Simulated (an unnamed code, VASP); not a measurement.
## Two plane-wave programs on Rb

Contents of INCAR:

```
SYSTEM = Rb
PREC = Accurate
ENCUT = 520
EDIFF = 1E-6
ISMEAR = 0
SIGMA = 0.1
LREAL = .FALSE.
LASPH = .TRUE.
NELM = 100
ALGO = Fast
ISIF = 2
LWAVE = .FALSE.
LCHARG = .FALSE.
GGA = PS
NBANDS = 10
```

KPOINTS

```
Automatic mesh
0
G
  10 10 10
  0 0 0
```

Contents of POSCAR:

```
Rb
1.0
   -2.8574649348      2.8574649348      2.8574649348
    2.8574649348     -2.8574649348      2.8574649348
    2.8574649348      2.8574649348     -2.8574649348
Rb
1
Direct
    0.0000000000      0.0000000000      0.0000000000
```

Input for the unnamed code:

```yaml
crystal:
  lattice:
    - [-2.8574649348, 2.8574649348, 2.8574649348]
    - [2.8574649348, -2.8574649348, 2.8574649348]
    - [2.8574649348, 2.8574649348, -2.8574649348]
  atoms:
    - { symbol: Rb, position: [0.0, 0.0, 0.0] }
basis:
  ecutwfc: 420
kpoints:
  mp_grid: { grid: [10, 10, 10] }
hamiltonian:
  xc: pbesol
scf:
  occupations: { method: gaussian, width: 0.1 }
output:
  forces: true
  stress: true
  eigenvalues: true
```

Alike in both runs: task single point; functional PBEsol; k mesh 10 × 10 × 10; occupations gaussian, width 0.1 eV; no spin polarisation.

|  | VASP | unnamed code |
| --- | --- | --- |
| version | VASP 6.6.1 | unnamed code |
| potentials or method | VASP PAW PBE potentials, release 64 (Rb_sv) | scalar-relativistic, plane waves, PAW |
| plane-wave cutoff (eV) | 520 | 420 |
| valence electrons in the cell | 9 | 9 |

```tsv
	VASP	unnamed code	unnamed code less VASP
gap on the k mesh at the Fermi level (eV)	none	none	-
pressure (GPa)	-0.2	-0.2	0.00
```

VASP's potentials were made for PBE, not for PBEsol. A gap of «none» marks a metal or a gap that the smearing closes. The functional is the same, so the differences come from potentials, cutoffs and numerics.

Run times:

- unnamed code: 2 s of wall time on 1 thread of an Arm Neoverse V2, started by `dft run input.yaml --threads 1 --pin off --max-ram 2560MiB --backend cpu --events-out ev --progress --plain --runs-dir out`.

Each run was timed once on a host shared with other jobs, which can slow it. A run may also have computed things that aren't shown. The unnamed code was a development build.
